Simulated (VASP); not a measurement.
A run of VASP 6.6.1:

INCAR

```
ALGO = Normal
EDIFF = 1E-6
ENCUT = 520
GGA = PE
GGA_COMPAT = False
ISIF = 2
ISMEAR = -1
LASPH = True
LCHARG = True
LELF = True
LREAL = Auto
LVHAR = True
LWAVE = False
NBANDS = 92
NELM = 120
PREC = Accurate
SIGMA = 0.01
```

KPOINTS

```
k-points
0
Gamma
  1 1 1
```

The input POSCAR:

```
Al16ZnN16
1.0
    6.2595139128      0.0000000578      0.0000000000
   -3.1297570064      5.4208980350      0.0000000000
    0.0000000000      0.0000000000     10.0348065929
Al N Zn
16 16 1
Direct
    0.3122843969      0.1566953711      0.1902579848
    0.1724727227      0.3547098425      0.5211227579
    0.3342539884      0.1663105340      0.7366885485
    0.1623718252      0.3397609952      0.9827697224
    0.3258664009      0.6626438170      0.2409472479
    0.1708285626      0.8130086695      0.5229836435
    0.3415504407      0.6693452932      0.7553876482
    0.1627258016      0.8225679485      0.9828223195
    0.8344062000      0.1652203991      0.2414024292
    0.6696029976      0.3325421730      0.5100369784
    0.8277779438      0.1627317628      0.7539377615
    0.6678976432      0.3337668452      0.9936962636
    0.8337465637      0.6678099585      0.2411052315
    0.6603830858      0.8290633206      0.5020898851
    0.8276188147      0.6630262179      0.7538045016
    0.6651696377      0.8325637750      1.0005857780
    0.3314633950      0.1651301991      0.5097456538
    0.1592114276      0.3491714234      0.1655947582
    0.3293531658      0.1663021569      0.9383441346
    0.1615639141      0.3384612562      0.7042928347
    0.3309293735      0.6659477019      0.4386284582
    0.1602321261      0.8078426072      0.1663367775
    0.3431977260      0.6728986688      0.9351314738
    0.1618055008      0.8176747642      0.7060080518
    0.8342502293      0.1712967891      0.4442850698
    0.6611898440      0.3284297716      0.1854681956
    0.8245217694      0.1613669803      0.9384376096
    0.6774080444      0.3361607629      0.6993533287
    0.8330482483      0.6629752253      0.4477074285
    0.6557418016      0.8261435086      0.1864180847
    0.8248700307      0.6659061871      0.9387420257
    0.6681335354      0.8319028230      0.6887493324
    0.0804447640      0.0360579669      0.3718823817
```

Potentials or basis: VASP PAW PBE potentials, release 64 (Al, N, Zn).

Run with:

```console
$ cat potpaw_PBE.64/Al/POTCAR potpaw_PBE.64/N/POTCAR potpaw_PBE.64/Zn/POTCAR > POTCAR
$ mpirun -np 1 vasp_gam > vasp.out
```

Hardware: 1 thread of Intel(R) Xeon(R) Processor (Emerald Rapids) (shared host).

Problem. Estimate the wall time of this run.

Solution. Wall time 2.3 min on 1 thread of Intel(R) Xeon(R) Processor (Emerald Rapids) (shared host), peak memory 0.42 GiB. Counts: scf iterations 18, k points 1.
